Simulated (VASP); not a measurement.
# Pb (Fm-3m) in VASP: settings compared

The runs below take Pb through elastic constants, vibrations by perturbation theory, with PBE, PBEsol.

Program: VASP 6.6.1. These are calculated values, not measurements. Logs are shortened: lines on timing, memory, paths and dates and some standing lists are left out, and cuts for length are marked.

### 1 The cell of the first run

The structure is cubic, space group Fm-3m (No. 225). Conventional cell: a = 4.950 Å, b = 4.950 Å, c = 4.950 Å, α = 90.00°, β = 90.00°, γ = 90.00°. Pb (site symmetry m-3m) has 12 Pb at 3.50 Å within 4.6 Å.

### 2 Elastic constants, PBE

INCAR

```
PREC = Accurate
ENCUT = 600
EDIFF = 1E-8
ISMEAR = -1
SIGMA = 0.05
LREAL = False
LASPH = True
NELM = 100
ALGO = Fast
ISIF = 3
LWAVE = False
LCHARG = False
GGA = PE
IBRION = 6
NFREE = 2
POTIM = 0.015
NSW = 1
```

KPOINTS

```
Automatic mesh
0
Gamma
  7 7 7
```

POSCAR

```
Pb
1.0
    0.0000000000      2.4750200000      2.4750200000
    2.4750200000      0.0000000000      2.4750200000
    2.4750200000      2.4750200000      0.0000000000
Pb
1
Direct
    0.0000000000      0.0000000000      0.0000000000
```

Potentials or basis: VASP PAW PBE potentials, release 64 (Pb_d).

The run is started by

```
cat potpaw_PBE.64/Pb_d/POTCAR > POTCAR
mpirun -np 1 vasp_std > vasp.out
```

OUTCAR:

```text
PREC = Accurate
   ENCUT = 600
   EDIFF = 1E-8
   ISMEAR = -1
   LREAL = False
   LASPH = True
   NELM = 100
   ISIF = 3
   GGA = PE
   IBRION = 6
   NFREE = 2
   POTIM = 0.015
   NSW = 1

 ion  position               nearest neighbor table
   1  0.000  0.000  0.000-

  LATTYP: Found a face centered cubic cell.
 ALAT       =     4.9500400000

  Lattice vectors:

 A1 = (   0.0000000000,   2.4750200000,   2.4750200000)
 A2 = (   2.4750200000,   0.0000000000,   2.4750200000)
 A3 = (   2.4750200000,   2.4750200000,   0.0000000000)

Analysis of symmetry for initial positions (statically):
[... 5 lines left out ...]
 face centered cubic supercell.

 Subroutine GETGRP returns: Found 48 space group operations
 (whereof 48 operations were pure point group operations)
 out of a pool of 48 trial point group operations.

The static configuration has the point symmetry O_h .

Analysis of symmetry for dynamics (positions and initial velocities):
[... 5 lines left out ...]
 face centered cubic supercell.

 Subroutine GETGRP returns: Found 48 space group operations
 (whereof 48 operations were pure point group operations)
 out of a pool of 48 trial point group operations.

The dynamic configuration has the point symmetry O_h .

 Subroutine INISYM returns: Found 48 space group operations
 (whereof 48 operations are pure point group operations),
 and found     1 'primitive' translations

----------------------------------------------------------------------------------------

                                     Primitive cell

  volume of cell :      30.3226

  direct lattice vectors                    reciprocal lattice vectors
     0.000000000  2.475020000  2.475020000    -0.202018570  0.202018570  0.202018570
     2.475020000  0.000000000  2.475020000     0.202018570 -0.202018570  0.202018570
     2.475020000  2.475020000  0.000000000     0.202018570  0.202018570 -0.202018570

  length of vectors
     3.500206851  3.500206851  3.500206851     0.349906427  0.349906427  0.349906427

  position of ions in fractional coordinates (direct lattice)
     0.000000000  0.000000000  0.000000000

  ion indices of the primitive-cell ions
   primitive index   ion index
                 1           1

----------------------------------------------------------------------------------------

 KPOINTS: Automatic mesh

Automatic generation of k-mesh.
 Grid dimensions read from file:
 generate k-points for:    7    7    7

 Generating k-lattice:

  Cartesian coordinates                     Fractional coordinates (reciprocal lattice)
    -0.028859796  0.028859796  0.028859796     0.142857143  0.000000000  0.000000000
     0.028859796 -0.028859796  0.028859796     0.000000000  0.142857143  0.000000000
     0.028859796  0.028859796 -0.028859796     0.000000000  0.000000000  0.142857143

  Length of vectors
     0.049986632  0.049986632  0.049986632

  Shift w.r.t. Gamma in fractional coordinates (k-lattice)
     0.000000000  0.000000000  0.000000000

 Subroutine IBZKPT returns following result:
 ===========================================

 Found     20 irreducible k-points:

 Following reciprocal coordinates:
            Coordinates               Weight
  0.000000  0.000000  0.000000      1.000000
  0.142857  0.000000  0.000000      8.000000
  0.285714  0.000000  0.000000      8.000000
  0.428571  0.000000  0.000000      8.000000
  0.142857  0.142857  0.000000      6.000000
  0.285714  0.142857  0.000000     24.000000
[... 12 lines left out ...]
 -0.428571  0.428571  0.142857     24.000000
 -0.285714  0.428571  0.142857     24.000000
[... 35 lines left out ...]
   IALGO  =     68    algorithm
   IMIX   =      4    mixing-type and parameters
     AMIX     =   0.40;   BMIX     =  1.00
     AMIX_MAG =   1.60;   BMIX_MAG =  1.00
  volume/ion in A,a.u.               =      30.32       204.63
  Fermi-wavevector in a.u.,A,eV,Ry     =   1.265306  2.391081 21.782907  1.600999
  Thomas-Fermi vector in A             =   2.398566
   LORBIT       =      0    0 simple, 1 ext, 2 COOP (PROOUT), +10 PAW based schemes
   GGA     = PE    functional components
   LHFCALC =     F    Hartree Fock is set to
   AEXX    =    0.0000 exact exchange contribution
   IVDW    =     0    specifies the selected vdW correction
   LEPSILON=     F    determine dielectric tensor
   LRPA    =     F    only Hartree local field effects (RPA)
 finite differences with symmetry
 non-spin polarized calculation
 RMM-DIIS sequential band-by-band and
  energy-cutoff  :      600.00
  volume of cell :       30.32
 maximum number of plane-waves:      1023
   NGX = 13   NGY = 13   NGZ = 13

--------------------------------------- Ionic step        1  -------------------------------------------

 number of electron      13.9999999 magnetization

 Free energy of the ion-electron system (eV)
  ---------------------------------------------------
  ext. energy  EPLUGINS =         0.00000000
  ---------------------------------------------------
  free energy    TOTEN  =        -3.56422094 eV

  energy without entropy =       -3.56084583  energy(sigma->0) =       -3.56253339

------------------------ aborting loop because EDIFF is reached ----------------------------------------

  FORCE on cell =-STRESS in cart. coord.  units (eV):
  Direction    XX          YY          ZZ          XY          YZ          ZX
  --------------------------------------------------------------------------------------
  -------------------------------------------------------------------------------------
  Total        0.5505540      0.5505540      0.5505540      0.0000000      0.0000000      0.0000000
  in kB       29.0900447     29.0900447     29.0900447      0.0000000      0.0000000      0.0000000
  external PRESSURE =      29.0900447 kB  Pullay stress =       0.0000000 kB
[... 86 lines left out ...]
  FREE ENERGIE OF THE ION-ELECTRON SYSTEM (eV)
  ---------------------------------------------------
  free  energy   TOTEN  =        -3.5546410769 eV

  energy  without entropy=       -3.5517463938  energy(sigma->0) =       -3.55319374

[... ionic steps 4 to 12 ...]

--------------------------------------- Ionic step       13  -------------------------------------------

 number of electron      14.0000000 magnetization

------------------------ aborting loop because EDIFF is reached ----------------------------------------
[... 65 lines left out ...]
--------------------------------------- Ionic step       15  -------------------------------------------

 number of electron      14.0000000 magnetization

 Free energy of the ion-electron system (eV)
  ---------------------------------------------------
  ext. energy  EPLUGINS =         0.00000000
  ---------------------------------------------------
  free energy    TOTEN  =        -3.56422126 eV

  energy without entropy =       -3.56084615  energy(sigma->0) =       -3.56253370

 E-fermi :   7.2152     XC(G=0): -10.1828

 val. band max:        7.0895343904   @ k =   0.4286   0.2857   0.1429
 cond. band min:       7.5767833819   @ k =  -0.4286   0.4286   0.0000
 fundamental gap:      0.4872489915
 Fermi energy:         7.2151939997

 k-point     1 :       0.0000    0.0000    0.0000
  band No.  band energies     occupation
      1      -9.7794      2.00000
      2      -9.7794      2.00000
      3      -9.7794      2.00000
      4      -9.6388      2.00000
      5      -9.6388      2.00000
      6      -4.4692      2.00000
      7      14.7034      0.00000
      8      14.7034      0.00000
      9      14.7034      0.00000
     10      17.0460      0.00000
     11      18.6212      0.00000
[... 292 lines left out ...]
  FREE ENERGIE OF THE ION-ELECTRON SYSTEM (eV)
  ---------------------------------------------------
  free  energy   TOTEN  =        -3.5642212559 eV

  energy  without entropy=       -3.5608461470  energy(sigma->0) =       -3.56253370

 INTERNAL STRAIN TENSORS FROM STRAINED CELLS
 ============================================

 INTERNAL STRAIN TENSOR FOR ION    1 for displacements in x,y,z  (eV/Angst):
          X           Y           Z          XY          YZ          ZX
  --------------------------------------------------------------------------------
  x     0.00000    -0.00000    -0.00000     0.00000    -0.00000     0.00000
  y     0.00000     0.00000     0.00000     0.00000     0.00000    -0.00000
  z    -0.00000     0.00000    -0.00000     0.00000    -0.00000     0.00000

 INTERNAL STRAIN TENSORS FROM DISPLACED ATOMS
 ============================================

 INTERNAL STRAIN TENSOR FOR ION    1 for displacements in x,y,z  (eV/Angst):
          X           Y           Z          XY          YZ          ZX
  --------------------------------------------------------------------------------
  x     0.00000     0.00000     0.00000     0.00000     0.00000     0.00000
  y     0.00000     0.00000     0.00000     0.00000     0.00000     0.00000
  z     0.00000     0.00000     0.00000     0.00000     0.00000     0.00000

 Eigenvectors and eigenvalues of the dynamical matrix
 ----------------------------------------------------

   1 f/i=    0.000000 THz     0.000000 2PiTHz    0.000000 cm-1     0.000000 meV
             X         Y         Z           dx          dy          dz
      0.000000  0.000000  0.000000     0.707107   -0.707107    0.000000

   2 f/i=    0.000000 THz     0.000000 2PiTHz    0.000000 cm-1     0.000000 meV
             X         Y         Z           dx          dy          dz
      0.000000  0.000000  0.000000    -0.707107   -0.707107    0.000000

   3 f/i=    0.000000 THz     0.000000 2PiTHz    0.000000 cm-1     0.000000 meV
             X         Y         Z           dx          dy          dz
      0.000000  0.000000  0.000000     0.000000    0.000000    1.000000

--------------------------------------------------------------------------------------------------------

 ELASTIC MODULI CONTR FROM IONIC RELAXATION (kBar)
 Direction    XX          YY          ZZ          XY          YZ          ZX
 --------------------------------------------------------------------------------
 XX           0.0000      0.0000      0.0000      0.0000      0.0000      0.0000
 YY           0.0000      0.0000      0.0000      0.0000      0.0000      0.0000
 ZZ           0.0000      0.0000      0.0000      0.0000      0.0000      0.0000
 XY           0.0000      0.0000      0.0000      0.0000      0.0000      0.0000
 YZ           0.0000      0.0000      0.0000      0.0000      0.0000      0.0000
 ZX           0.0000      0.0000      0.0000      0.0000      0.0000      0.0000
 --------------------------------------------------------------------------------

 TOTAL ELASTIC MODULI (kBar)
 Direction    XX          YY          ZZ          XY          YZ          ZX
 --------------------------------------------------------------------------------
 XX         646.5733    437.4627    437.4627      0.0000      0.0000      0.0000
 YY         437.4627    646.5733    437.4627      0.0000     -0.0000     -0.0000
 ZZ         437.4627    437.4627    646.5733      0.0000     -0.0000      0.0000
 XY           0.0000      0.0000      0.0000    311.8317      0.0000      0.0000
 YZ           0.0000     -0.0000     -0.0000      0.0000    311.8317      0.0000
 ZX           0.0000     -0.0000      0.0000      0.0000      0.0000    311.8317
 --------------------------------------------------------------------------------
```

Run time: 3.7 min. Hardware: 1 thread of Intel Xeon Platinum 8488C (Sapphire Rapids), shared host; peak memory 0.21 GiB.

What came out:

| Item | Value |
| --- | --- |
| Elastic constants C11, C12, C44 | 68, 47, 31 GPa |
| Voigt bulk modulus | 54 GPa |

Elastic tensor in Voigt notation (GPa, in the Cartesian axes of the cell as first typed):
```
68 47 47  0  0  0
47 68 47  0  0  0
47 47 68  0  0  0
 0  0  0 31  0  0
 0  0  0  0 31  0
 0  0  0  0  0 31
```

Clamped-ion elastic tensor (GPa):
```
68 47 47  0  0  0
47 68 47  0  0  0
47 47 68  0  0  0
 0  0  0 31  0  0
 0  0  0  0 31  0
 0  0  0  0  0 31
```

Note on the elastic constants: the cell is under a pressure of 2.9 GPa, the mean of the first three numbers on OUTCAR's first "in kB" line. By the convention of its IBRION = 6 tables, VASP leaves the pressure out of the nine constants of the upper-left block (C11, C12, …, C33). The slopes of stress against strain, which give the moduli and decide stability, include it. So 2.9 GPa was added to those nine, and the others, such as C44, are unchanged. That makes C11 68 GPa in place of 65, and the Voigt bulk modulus 54 GPa in place of 51. The table in the OUTCAR excerpt is as VASP printed it.

Caveat: the cell is under stress, which shifts elastic constants; spin-orbit coupling is left out, which moves the levels of the heavy elements.

### 3 Elastic constants, PBEsol

INCAR

```
  ALGO = Normal
  EDIFF = 1E-8
  ENCUT = 600
  GGA = PS
  IBRION = 6
  ISIF = 3
  ISMEAR = -1
  LASPH = T
  LCHARG = F
  LREAL = F
  LWAVE = F
  NELM = 80
  NFREE = 2
  NSW = 1
  POTIM = 0.015
  PREC = Accurate
  SIGMA = 0.05
```

KPOINTS

```
k-points
0
Gamma
  7 7 7
```

POSCAR is that of step 2.

Potentials or basis: VASP PAW PBE potentials, release 64 (Pb_d).

The run is started by

```
cat potpaw_PBE.64/Pb_d/POTCAR > POTCAR
mpirun -np 1 vasp_std > vasp.out
```

Wall time 2.9 min (1 thread of Intel Xeon Platinum 8488C (Sapphire Rapids), shared host); peak memory 0.22 GiB.

It converged, with:

* Elastic constants C11, C12, C44: 61, 41, 29 GPa
* Voigt bulk modulus: 48 GPa

Elastic tensor in Voigt notation (GPa, in the Cartesian axes of the cell as first typed):
```
61 41 41  0  0  0
41 61 41  0  0  0
41 41 61  0  0  0
 0  0  0 29  0  0
 0  0  0  0 29  0
 0  0  0  0  0 29
```

Clamped-ion elastic tensor (GPa):
```
61 41 41  0  0  0
41 61 41  0  0  0
41 41 61  0  0  0
 0  0  0 29  0  0
 0  0  0  0 29  0
 0  0  0  0  0 29
```

Caveat: the PAW data sets were made with another functional, which shifts forces and pressure a little; spin-orbit coupling is left out, which moves the levels of the heavy elements.

### 4 Elastic constants, PBEsol

INCAR

```
PREC = Accurate
ENCUT = 600
EDIFF = 1E-8
ISMEAR = -1
SIGMA = 0.05
LREAL = F
LASPH = T
NELM = 60
ALGO = Fast
ISIF = 3
LWAVE = F
LCHARG = F
GGA = PS
IBRION = 6
NFREE = 2
POTIM = 0.015
NSW = 1
```

KPOINTS

```
regular mesh
0
Gamma
  8 8 8
```

POSCAR is that of step 3.

The run is started by

```
cat potpaw_PBE.64/Pb_d/POTCAR > POTCAR
mpirun -np 1 vasp_std > vasp.out
```

It took 4.7 min on 1 thread of AMD EPYC 9R45 (Zen 5), shared host; peak memory 0.22 GiB.

Results (log left out):

* Elastic constants C11, C12, C44: 65, 39, 28 GPa
* Voigt bulk modulus: 48 GPa

Elastic tensor in Voigt notation (GPa, in the Cartesian axes of the cell as first typed):
```
65 39 39  0  0  0
39 65 39  0  0  0
39 39 65  0  0  0
 0  0  0 28  0  0
 0  0  0  0 28  0
 0  0  0  0  0 28
```

Clamped-ion elastic tensor (GPa):
```
65 39 39  0  0  0
39 65 39  0  0  0
39 39 65  0  0  0
 0  0  0 28  0  0
 0  0  0  0 28  0
 0  0  0  0  0 28
```

Caveat: the PAW data sets were made with another functional, which shifts forces and pressure a little; spin-orbit coupling is left out, which moves the levels of the heavy elements.

[end of part 1 of 2]
